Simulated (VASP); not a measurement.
# Ni2TeO2 (Immm) in VASP: single point with PBE

Aim: the single point of Ni2TeO2 with PBE.

All numbers are computed with VASP 6.6.1; they aren't measurements. Logs are shortened: lines on timing, memory, paths and dates and some standing lists are left out, and cuts for length are marked.

**1. The cell of the first run**

Symmetry: Immm, No. 71, orthorhombic system. The conventional cell has a = 3.311 Å, b = 3.493 Å, c = 10.525 Å, α = 90.00°, β = 90.00°, γ = 90.00°. Ni (site symmetry mm2) has 4 O at 1.79 to 2.10 Å and 2 Te at 2.44 Å within 2.5 Å. Te (site symmetry mmm) has 4 Ni at 2.44 Å and 10 O at 3.08 to 3.25 Å and 4 Te at 3.31 to 3.49 Å within 3.5 Å. O (site symmetry mm2) has 4 Ni at 1.79 to 2.10 Å within 2.4 Å.

**2. Single point, PBE (12.17 Å³/atom)**

Contents of INCAR:

```
PREC = Accurate
ENCUT = 600
EDIFF = 1E-6
ISMEAR = 0
SIGMA = 0.1
LREAL = F
LASPH = T
NELM = 120
ALGO = Normal
ISIF = 2
LWAVE = F
LCHARG = F
GGA = PE
NBANDS = 27
GGA_COMPAT = F
```

Contents of KPOINTS:

```
Automatic mesh
0
Gamma
  12 12 12
```

Contents of POSCAR:

```
Ni2TeO2
1.0
   -1.6554379334      1.7463002567      5.2623579739
    1.6554379334     -1.7463002567      5.2623579739
    1.6554379334      1.7463002567     -5.2623579739
Ni Te O
2 1 2
Direct
    0.8292318080      0.3292318080      0.5000000000
    0.1707681920      0.6707681920      0.5000000000
    0.0000000000      0.0000000000      0.0000000000
    0.2928017771      0.2928017771      0.0000000000
    0.7071982229      0.7071982229      0.0000000000
```

Potentials or basis: VASP PAW PBE potentials, release 64 (Ni, Te, O).

Run with:

```bash
cat potpaw_PBE.64/Ni/POTCAR potpaw_PBE.64/Te/POTCAR potpaw_PBE.64/O/POTCAR > POTCAR
mpirun -np 1 vasp_std > vasp.out
```

OUTCAR:

```text
PREC = Accurate
   ENCUT = 600
   EDIFF = 1E-6
   ISMEAR = 0
   LREAL = F
   LASPH = T
   NELM = 120
   ISIF = 2
   GGA = PE

 ion  position               nearest neighbor table
   1  0.829  0.329  0.500-   4 1.79   4 1.79   5 2.10   5 2.10   3 2.44   3 2.44   2 2.93   2 2.93
                             2 2.93   2 2.93
   2  0.171  0.671  0.500-   5 1.79   5 1.79   4 2.10   4 2.10   3 2.44   3 2.44   1 2.93   1 2.93
                             1 2.93   1 2.93
   3  0.000  0.000  0.000-   2 2.44   1 2.44   2 2.44   1 2.44
   4  0.293  0.293  0.000-   1 1.79   1 1.79   2 2.10   2 2.10
   5  0.707  0.707  0.000-   2 1.79   2 1.79   1 2.10   1 2.10

  LATTYP: Found a body centered orthorhombic cell.
 ALAT       =     3.3108758668
 B/A-ratio  =     1.0548871821
 C/A-ratio  =     3.1788313338

  Lattice vectors:

 A1 = (  -1.6554379334,   1.7463002567,   5.2623579739)
 A2 = (   1.6554379334,  -1.7463002567,   5.2623579739)
 A3 = (   1.6554379334,   1.7463002567,  -5.2623579739)

Analysis of symmetry for initial positions (statically):
=====================================================================
 Subroutine PRICEL returns:
 Original cell was already a primitive cell.

 Routine SETGRP: Setting up the symmetry group for a
 body centered orthorhombic supercell.

 Subroutine GETGRP returns: Found  8 space group operations
 (whereof  8 operations were pure point group operations)
 out of a pool of  8 trial point group operations.

The static configuration has the point symmetry D_2h.

Analysis of symmetry for dynamics (positions and initial velocities):
=====================================================================
 Subroutine PRICEL returns:
 Original cell was already a primitive cell.

 Routine SETGRP: Setting up the symmetry group for a
 body centered orthorhombic supercell.

 Subroutine GETGRP returns: Found  8 space group operations
 (whereof  8 operations were pure point group operations)
 out of a pool of  8 trial point group operations.

The dynamic configuration has the point symmetry D_2h.

 Subroutine INISYM returns: Found  8 space group operations
 (whereof  8 operations are pure point group operations),
 and found     1 'primitive' translations

----------------------------------------------------------------------------------------

                                     Primitive cell

  volume of cell :      60.8516
[... 95 lines left out ...]
   EDIFF  = 0.1E-05   stopping-criterion for ELM
   LREAL  =      F    real-space projection
   EDIFFG = 0.1E-04   stopping-criterion for IOM
   NSW    =      0    number of steps for IOM
   IBRION =     -1    ionic relax: 0-MD 1-quasi-New 2-CG
   NFREE  =      0    steps in history (QN), initial steepest desc. (CG)
   ISIF   =      2    stress and relaxation
   ISYM   =      2    0-nonsym 1-usesym 2-fastsym
   POTIM  = 0.5000    time-step for ionic-motion
   TEBEG  =    0.0;   TEEND  =   0.0 temperature during run
   PSTRESS=    0.0 pullay stress
   NELECT =      38.0000    total number of electrons
   NUPDOWN=      -1.0000    fix difference up-down
   EMIN   =  10.00;   EMAX   =-10.00  energy-range for DOS
   EFERMI =   0.00;   METHOD = LEGACY
   ISMEAR =     0;   SIGMA  =   0.10  broadening in eV -4-tet -1-fermi 0-gaus
   EFERMI_NEDOS =   21; number of points for ismear=-14 and -15
   IALGO  =     38    algorithm
   IMIX   =      4    mixing-type and parameters
     AMIX     =   0.40;   BMIX     =  1.00
     AMIX_MAG =   1.60;   BMIX_MAG =  1.00
  volume/ion in A,a.u.               =      12.17        82.13
  Fermi-wavevector in a.u.,A,eV,Ry     =   1.399304  2.644300 26.640897  1.958051
  Thomas-Fermi vector in A             =   2.522376
   LORBIT       =      0    0 simple, 1 ext, 2 COOP (PROOUT), +10 PAW based schemes
   GGA     = PE    functional components
   LHFCALC =     F    Hartree Fock is set to
   AEXX    =    0.0000 exact exchange contribution
   IVDW    =     0    specifies the selected vdW correction
   LEPSILON=     F    determine dielectric tensor
   LRPA    =     F    only Hartree local field effects (RPA)
 non-spin polarized calculation
 Gauss-broadening in eV      SIGMA  =   0.10
  energy-cutoff  :      600.00
  volume of cell :       60.85
 maximum number of plane-waves:      2058
 NGX is ok and might be reduce to    48
   NGX = 23   NGY = 23   NGZ = 23

 number of electron      38.0000000 magnetization

 Free energy of the ion-electron system (eV)
  ---------------------------------------------------
  ext. energy  EPLUGINS =         0.00000000
  ---------------------------------------------------
  free energy    TOTEN  =       -26.00618089 eV

  energy without entropy =      -25.99328749  energy(sigma->0) =      -25.99973419

 E-fermi :   8.3653     XC(G=0): -11.7177

 val. band max:        8.3626718211   @ k =  -0.0833  -0.1667   0.0833
 cond. band min:       8.3663566433   @ k =   0.5000   0.0833  -0.0000
 fundamental gap:      0.0036848221
 Fermi energy:         8.3652501300

 k-point     1 :       0.0000    0.0000    0.0000
  band No.  band energies     occupation
      1     -11.7783      2.00000
      2     -10.0760      2.00000
      3      -4.5611      2.00000
      4       1.2761      2.00000
      5       1.6458      2.00000
      6       2.7529      2.00000
[... 709 lines left out ...]
     26      17.3651      0.00000
     27      18.5168      0.00000

 [... further k-points ...]

------------------------ aborting loop because EDIFF is reached ----------------------------------------

  FORCE on cell =-STRESS in cart. coord.  units (eV):
  Direction    XX          YY          ZZ          XY          YZ          ZX
  --------------------------------------------------------------------------------------
  -------------------------------------------------------------------------------------
  Total        7.9308353      8.2312464      7.8529632     -0.0000000      0.0000000      0.0000000
  in kB      208.8128951    216.7224911    206.7625820     -0.0000000      0.0000000      0.0000000
  external PRESSURE =     210.7659894 kB  Pullay stress =       0.0000000 kB

 VOLUME and BASIS-vectors are now :
 -----------------------------------------------------------------------------
  energy-cutoff  :      600.00
  volume of cell :       60.85
      direct lattice vectors                 reciprocal lattice vectors
    -1.655437933  1.746300257  5.262357974     0.000000000  0.286319605  0.095014441
     1.655437933 -1.746300257  5.262357974     0.302034881  0.000000000  0.095014441
     1.655437933  1.746300257 -5.262357974     0.302034881  0.286319605  0.000000000

 POSITION                                       TOTAL-FORCE (eV/Angst)
 -----------------------------------------------------------------------------------
      0.00000      1.74630      3.46507        -0.000000     -0.000000     -0.010309
      1.65544      0.00000      1.79729         0.000000      0.000000      0.010309
      0.00000      0.00000      0.00000        -0.000000     -0.000000      0.000000
      0.00000      0.00000      3.08166         0.000000      0.000000      0.003727
      0.00000      0.00000      7.44306        -0.000000     -0.000000     -0.003727
 -----------------------------------------------------------------------------------
    total drift:                                0.000000     -0.000000     -0.000000

  FREE ENERGIE OF THE ION-ELECTRON SYSTEM (eV)
  ---------------------------------------------------
  free  energy   TOTEN  =       -26.0061808872 eV

  energy  without entropy=      -25.9932874947  energy(sigma->0) =      -25.99973419
```

Run time: 20 min. Hardware: 1 thread of Intel Xeon Platinum 8488C (Sapphire Rapids), shared host; peak memory 0.73 GiB.

Results:

| Item | Value |
| --- | --- |
| Free energy | -26.0062 eV |
| Pressure | 21.1 GPa |
| Largest force | 0.010 eV/Å |
| Band gap on the k mesh | zero (bands 19 and 20 overlap by 0.46 eV) |

Forces on the atoms (eV/Å):
```
Ni   0.000  0.000 -0.010
Ni   0.000  0.000  0.010
Te   0.000  0.000  0.000
O    0.000  0.000  0.004
O    0.000  0.000 -0.004
```

Stress tensor (GPa, compression positive):
```
20.88  0.00  0.00
 0.00 21.67  0.00
 0.00  0.00 20.68
```

Caveat: the cell stands under pressure; spin-orbit coupling is left out, which moves the levels of the heavy elements; the run has no spin polarisation; semilocal functionals often make such compounds metallic where correlation or magnetic order opens a gap, which also shifts bond lengths.
